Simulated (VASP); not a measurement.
# Zr (P6_3/mmc) in VASP: a series of runs

Zr is run at these levels: r2SCAN; tasks: single point.

Everything below comes from runs of VASP 6.6.1. Logs are shortened: lines on timing, memory, paths and dates and some standing lists are left out, and cuts for length are marked.

## Step 1: The cell of the first run

It takes space group P6_3/mmc (No. 194, hexagonal). The conventional cell has a = 3.232 Å, b = 3.232 Å, c = 5.147 Å, α = 90.00°, β = 90.00°, γ = 120.00°. Within 4.2 Å of Zr (site symmetry -6m2) lie 12 Zr at 3.18 to 3.23 Å.

## Step 2: Single point, r2SCAN, collinear spin

POSCAR reads:

```
Zr
1.0
    3.2320000000      0.0000000000      0.0000000000
   -1.6160000000      2.7989941050      0.0000000000
    0.0000000000      0.0000000000      5.1470000000
Zr
2
Direct
    0.3333333333      0.6666666667      0.2500000000
    0.6666666667      0.3333333333      0.7500000000
```

INCAR.step1 reads:

```
ALGO = Normal
EDIFF = 1E-5
ENCUT = 550
GGA = PE
GGA_COMPAT = F
ISMEAR = -1
ISPIN = 2
LASPH = T
LCHARG = F
LMAXMIX = 4
LREAL = F
LWAVE = T
MAGMOM = 0.2 0.2
NBANDS = 23
NELM = 200
NUPDOWN = 0.4
PREC = Accurate
SIGMA = 0.03
```

INCAR.step2 reads:

```
ALGO = Normal
EDIFF = 1E-6
ENCUT = 550
GGA_COMPAT = F
ISIF = 2
ISMEAR = -1
ISPIN = 2
ISTART = 1
LASPH = T
LCHARG = F
LMAXMIX = 4
LMIXTAU = T
LORBIT = 11
LREAL = F
LWAVE = F
MAGMOM = 0.2 0.2
METAGGA = R2SCAN
NBANDS = 23
NELM = 200
NUPDOWN = 0.4
PREC = Accurate
SIGMA = 0.03
```

KPOINTS reads:

```
k-points
0
Gamma
  12 12 7
```

Potentials or basis: VASP PAW PBE potentials, release 64 (Zr_sv).

Started as:

```console
cat potpaw_PBE.64/Zr_sv/POTCAR > POTCAR
cp INCAR.step1 INCAR
mpirun -np 1 vasp_std > vasp.out
cp INCAR.step2 INCAR
mpirun -np 1 vasp_std > vasp.out
```

OUTCAR:

```text
EDIFF = 1E-6
   ENCUT = 550
   ISIF = 2
   ISMEAR = -1
   ISPIN = 2
   ISTART = 1
   LASPH = T
   LORBIT = 11
   LREAL = F
   METAGGA = R2SCAN
   NELM = 200
   NUPDOWN = 0.4
   PREC = Accurate

 ion  position               nearest neighbor table
   1  0.333  0.667  0.250-   2 3.18   2 3.18   2 3.18   2 3.18   2 3.18   2 3.18
   2  0.667  0.333  0.750-   1 3.18   1 3.18   1 3.18   1 3.18   1 3.18   1 3.18

  LATTYP: Found a hexagonal cell.
 ALAT       =     3.2320000000
 C/A-ratio  =     1.5925123762

  Lattice vectors:

 A1 = (   3.2320000000,   0.0000000000,   0.0000000000)
 A2 = (  -1.6160000000,   2.7989941050,   0.0000000000)
 A3 = (   0.0000000000,   0.0000000000,   5.1470000000)

Analysis of symmetry for initial positions (statically):
=====================================================================
 Subroutine PRICEL returns:
 Original cell was already a primitive cell.

 Routine SETGRP: Setting up the symmetry group for a
 hexagonal supercell.

 Subroutine GETGRP returns: Found 24 space group operations
 (whereof 12 operations were pure point group operations)
 out of a pool of 24 trial point group operations.

The static configuration has the point symmetry D_3d.
 The point group associated with its full space group is D_6h.

Analysis of symmetry for dynamics (positions and initial velocities):
=====================================================================
 Subroutine PRICEL returns:
 Original cell was already a primitive cell.

 Routine SETGRP: Setting up the symmetry group for a
 hexagonal supercell.

 Subroutine GETGRP returns: Found 24 space group operations
 (whereof 12 operations were pure point group operations)
 out of a pool of 24 trial point group operations.

The dynamic configuration has the point symmetry D_3d.
 The point group associated with its full space group is D_6h.

Analysis of structural, dynamic, and magnetic symmetry:
=====================================================================
 Subroutine PRICEL returns:
 Original cell was already a primitive cell.

 Routine SETGRP: Setting up the symmetry group for a
 hexagonal supercell.

 Subroutine GETGRP returns: Found 24 space group operations
 (whereof 12 operations were pure point group operations)
 out of a pool of 24 trial point group operations.

The overall configuration has the point symmetry D_3d.
 The point group associated with its full space group is D_6h.

 Subroutine INISYM returns: Found 24 space group operations
 (whereof 12 operations are pure point group operations),
 and found     1 'primitive' translations

----------------------------------------------------------------------------------------

                                     Primitive cell

  volume of cell :      46.5616

  direct lattice vectors                    reciprocal lattice vectors
     3.232000000  0.000000000  0.000000000     0.309405941  0.178635603  0.000000000
    -1.616000000  2.798994105  0.000000000     0.000000000  0.357271206  0.000000000
     0.000000000  0.000000000  5.147000000     0.000000000  0.000000000  0.194287935

  length of vectors
     3.232000000  3.232000000  5.147000000     0.357271206  0.357271206  0.194287935

  position of ions in fractional coordinates (direct lattice)
     0.333333333  0.666666667  0.250000000
     0.666666667  0.333333333  0.750000000

  ion indices of the primitive-cell ions
   primitive index   ion index
                 1           1
                 2           2

----------------------------------------------------------------------------------------

 KPOINTS: k-points

Automatic generation of k-mesh.
 Grid dimensions read from file:
 generate k-points for:   12   12    7

 Generating k-lattice:

  Cartesian coordinates                     Fractional coordinates (reciprocal lattice)
     0.025783828  0.014886300  0.000000000     0.083333333 -0.000000000  0.000000000
     0.000000000  0.029772601  0.000000000     0.000000000  0.083333333  0.000000000
     0.000000000  0.000000000  0.027755419     0.000000000  0.000000000  0.142857143

  Length of vectors
     0.029772601  0.029772601  0.027755419

  Shift w.r.t. Gamma in fractional coordinates (k-lattice)
     0.000000000  0.000000000  0.000000000

 Subroutine IBZKPT returns following result:
 ===========================================

 Found     76 irreducible k-points:

 Following reciprocal coordinates:
            Coordinates               Weight
  0.000000  0.000000  0.000000      1.000000
  0.083333  0.000000  0.000000      6.000000
  0.166667  0.000000  0.000000      6.000000
  0.250000  0.000000  0.000000      6.000000
  0.333333  0.000000  0.000000      6.000000
  0.416667  0.000000  0.000000      6.000000
[... 16 lines left out ...]
  0.250000  0.000000  0.142857     12.000000
  0.333333  0.000000  0.142857     12.000000
 [... further k-points ...]
   k-points           NKPTS =     76   k-points in BZ     NKDIM =     76   number of bands    NBANDS=     23
   number of dos      NEDOS =    301   number of ions     NIONS =      2
   total plane-waves  NPLWV =  31360
   dimension x,y,z NGX =    28 NGY =   28 NGZ =   40
   dimension x,y,z NGXF=    56 NGYF=   56 NGZF=   80
   ions per type =               2
   NGX,Y,Z   is equivalent  to a cutoff of  14.40, 14.40, 12.92 a.u.
   NGXF,Y,Z  is equivalent  to a cutoff of  28.80, 28.80, 25.84 a.u.
 SYSTEM =  unknown system
   PREC   = accura    normal or accurate (medium, high low for compatibility)
   ISTART =      1    job   : 0-new  1-cont  2-samecut
   ICHARG =      0    charge: 1-file 2-atom 10-const
   ISPIN  =      2    spin polarized calculation?
   LNONCOLLINEAR =      F non collinear calculations
   LSORBIT =      F    spin-orbit coupling
   LASPH  =      T    aspherical Exc in radial PAW
   ENCUT  =  550.0 eV  40.42 Ry    6.36 a.u.   6.18  6.18  9.84*2*pi/ulx,y,z
   NELM   =    200;   NELMIN=  2; NELMDL=  0     # of ELM steps
   EDIFF  = 0.1E-05   stopping-criterion for ELM
   LREAL  =      F    real-space projection
   EDIFFG = 0.1E-04   stopping-criterion for IOM
   NSW    =      0    number of steps for IOM
   IBRION =     -1    ionic relax: 0-MD 1-quasi-New 2-CG
   NFREE  =      0    steps in history (QN), initial steepest desc. (CG)
   ISIF   =      2    stress and relaxation
   ISYM   =      2    0-nonsym 1-usesym 2-fastsym
   POTIM  = 0.5000    time-step for ionic-motion
   TEBEG  =    0.0;   TEEND  =   0.0 temperature during run
   PSTRESS=    0.0 pullay stress
   NELECT =      24.0000    total number of electrons
   NUPDOWN=       0.4000    fix difference up-down
   EMIN   =  10.00;   EMAX   =-10.00  energy-range for DOS
   EFERMI =   0.00;   METHOD = LEGACY
   ISMEAR =    -1;   SIGMA  =   0.03  broadening in eV -4-tet -1-fermi 0-gaus
   EFERMI_NEDOS =   21; number of points for ismear=-14 and -15
   IALGO  =     38    algorithm
   IMIX   =      4    mixing-type and parameters
     AMIX     =   0.40;   BMIX     =  1.00
     AMIX_MAG =   1.60;   BMIX_MAG =  1.00
  volume/ion in A,a.u.               =      23.28       157.11
  Fermi-wavevector in a.u.,A,eV,Ry     =   1.312611  2.480475 23.442130  1.722948
  Thomas-Fermi vector in A             =   2.442991
   LORBIT       =     11    0 simple, 1 ext, 2 COOP (PROOUT), +10 PAW based schemes
   METAGGA = R2SCAN    functional components
   LHFCALC =     F    Hartree Fock is set to
   AEXX    =    0.0000 exact exchange contribution
   IVDW    =     0    specifies the selected vdW correction
   LEPSILON=     F    determine dielectric tensor
   LRPA    =     F    only Hartree local field effects (RPA)
 spin polarized calculation
  energy-cutoff  :      550.00
  volume of cell :       46.56
 maximum number of plane-waves:      1387
 NGX is ok and might be reduce to    28

 number of electron      24.0000000 magnetization       0.4000000

 Free energy of the ion-electron system (eV)
  ---------------------------------------------------
  ext. energy  EPLUGINS =         0.00000000
  ---------------------------------------------------
  free energy    TOTEN  =       -45.46801614 eV

  energy without entropy =      -45.46216947  energy(sigma->0) =      -45.46509281

 E-fermi :   8.8255     XC(G=0): -11.9508

 val. band max:        9.1461266748   @ k =   0.0833   0.0833   0.2857
 cond. band min:       8.8610758762   @ k =   0.0833   0.0000   0.4286
 fundamental gap:     -0.2850507987
 Fermi energy:         9.1583568119

 spin component 1

 k-point     1 :       0.0000    0.0000    0.0000
  band No.  band energies     occupation
      1     -41.5507      1.00000
      2     -41.3823      1.00000
      3     -19.4261      1.00000
      4     -18.4949      1.00000
      5     -18.4949      1.00000
      6     -18.3578      1.00000
[... 15 lines left out ...]
     22      19.8751      0.00000
     23      21.5865      0.00000

 k-point     2 :       0.0833    0.0000    0.0000
  band No.  band energies     occupation
      1     -41.5421      1.00000
      2     -41.3787      1.00000
      3     -19.4035      1.00000
      4     -18.5447      1.00000
      5     -18.5112      1.00000
      6     -18.4003      1.00000
[... 15 lines left out ...]
     22      20.3797      0.00000
     23      21.8861      0.00000

 k-point     3 :       0.1667    0.0000    0.0000
  band No.  band energies     occupation
      1     -41.5181      1.00000
      2     -41.3695      1.00000
      3     -19.3385      1.00000
      4     -18.6808      1.00000
      5     -18.5541      1.00000
      6     -18.5373      1.00000
[... 15 lines left out ...]
     22      21.5744      0.00000
     23      22.3341      0.00000
[... 495 lines left out ...]
 k-point    23 :       0.2500    0.0000    0.1429
  band No.  band energies     occupation
      1     -41.4777      1.00000
      2     -41.3645      1.00000
      3     -19.2256      1.00000
      4     -18.8425      1.00000
      5     -18.7505      1.00000
      6     -18.5997      1.00000
[... 15 lines left out ...]
     22      21.3446      0.00000
     23      21.8995      0.00000

 k-point    24 :       0.3333    0.0000    0.1429
  band No.  band energies     occupation
      1     -41.4419      1.00000
      2     -41.3544      1.00000
      3     -19.1810      1.00000
      4     -18.9811      1.00000
      5     -18.9032      1.00000
      6     -18.6519      1.00000
[... 15 lines left out ...]
     22      20.1743      0.00000
     23      21.1130      0.00000

 [... further k-points ...]

 spin component 2

 k-point     1 :       0.0000    0.0000    0.0000
  band No.  band energies     occupation
      1     -41.4636      1.00000
      2     -41.2980      1.00000
      3     -19.3062      1.00000
      4     -18.4031      1.00000
      5     -18.4031      1.00000
      6     -18.2592      1.00000
[... 15 lines left out ...]
     22      19.9934      0.00000
     23      21.8064      0.00000

 k-point     2 :       0.0833    0.0000    0.0000
  band No.  band energies     occupation
      1     -41.4552      1.00000
      2     -41.2945      1.00000
      3     -19.2838      1.00000
      4     -18.4524      1.00000
      5     -18.4192      1.00000
      6     -18.3102      1.00000
[... 15 lines left out ...]
     22      20.4975      0.00000
     23      22.1045      0.00000

 k-point     3 :       0.1667    0.0000    0.0000
  band No.  band energies     occupation
      1     -41.4315      1.00000
      2     -41.2853      1.00000
      3     -19.2196      1.00000
      4     -18.5872      1.00000
      5     -18.4617      1.00000
      6     -18.4458      1.00000
[... 15 lines left out ...]
     22      21.6907      0.00000
     23      22.5312      0.00000
[... 495 lines left out ...]
 k-point    23 :       0.2500    0.0000    0.1429
  band No.  band energies     occupation
      1     -41.3915      1.00000
      2     -41.2802      1.00000
      3     -19.1092      1.00000
      4     -18.7465      1.00000
      5     -18.6548      1.00000
      6     -18.5069      1.00000
[... 15 lines left out ...]
     22      21.4943      0.00000
     23      22.0402      0.00000

 k-point    24 :       0.3333    0.0000    0.1429
  band No.  band energies     occupation
      1     -41.3562      1.00000
      2     -41.2701      1.00000
      3     -19.0712      1.00000
      4     -18.8802      1.00000
      5     -18.8043      1.00000
      6     -18.5586      1.00000
[... 15 lines left out ...]
     22      20.3185      0.00000
     23      21.2524      0.00000

 [... further k-points ...]

------------------------ aborting loop because EDIFF is reached ----------------------------------------

  FORCE on cell =-STRESS in cart. coord.  units (eV):
  Direction    XX          YY          ZZ          XY          YZ          ZX
  --------------------------------------------------------------------------------------
  -------------------------------------------------------------------------------------
  Total        0.3029303      0.3029303      0.2003252      0.0000000      0.0000000      0.0000000
  in kB       10.4237941     10.4237941      6.8931665      0.0000000      0.0000000      0.0000000
  external PRESSURE =       9.2469182 kB  Pullay stress =       0.0000000 kB

 VOLUME and BASIS-vectors are now :
 -----------------------------------------------------------------------------
  energy-cutoff  :      550.00
  volume of cell :       46.56
      direct lattice vectors                 reciprocal lattice vectors
     3.232000000  0.000000000  0.000000000     0.309405941  0.178635603  0.000000000
    -1.616000000  2.798994105  0.000000000     0.000000000  0.357271206  0.000000000
     0.000000000  0.000000000  5.147000000     0.000000000  0.000000000  0.194287935

 POSITION                                       TOTAL-FORCE (eV/Angst)
 -----------------------------------------------------------------------------------
     -0.00000      1.86600      1.28675        -0.000000      0.000000      0.000000
      1.61600      0.93300      3.86025         0.000000     -0.000000      0.000000
 -----------------------------------------------------------------------------------
    total drift:                               -0.000000      0.000000     -0.000000

  FREE ENERGIE OF THE ION-ELECTRON SYSTEM (eV)
  ---------------------------------------------------
  free  energy   TOTEN  =       -45.4680161417 eV

  energy  without entropy=      -45.4621694723  energy(sigma->0) =      -45.46509281

 total charge

# of ion       s       p       d       tot
------------------------------------------
    1        2.227   5.967   1.585   9.779
    2        2.227   5.967   1.585   9.779
--------------------------------------------------
tot          4.453  11.935   3.170  19.558

 magnetization (x)

# of ion       s       p       d       tot
------------------------------------------
    1        0.002   0.009   0.102   0.113
    2        0.002   0.009   0.102   0.113
--------------------------------------------------
tot          0.004   0.017   0.204   0.225
```

It took 22 min on 1 thread of Oxide Virtual Turin-like, shared host; peak memory 0.25 GiB.

What came out:

```
Free energy                                           : -45.4680 eV
Pressure                                              : 0.9 GPa
Net moment                                            : 0.40 μB per cell
Site moments                                          : Zr +0.11 μB
Valence electrons inside the program's atomic spheres : Zr 9.78
```

Caveat: the PAW data sets were made with another functional, which shifts forces and pressure a little; the total moment is fixed, so each spin has its own Fermi level and the state may be an excited one.

(Continued in part 2 of 2.)
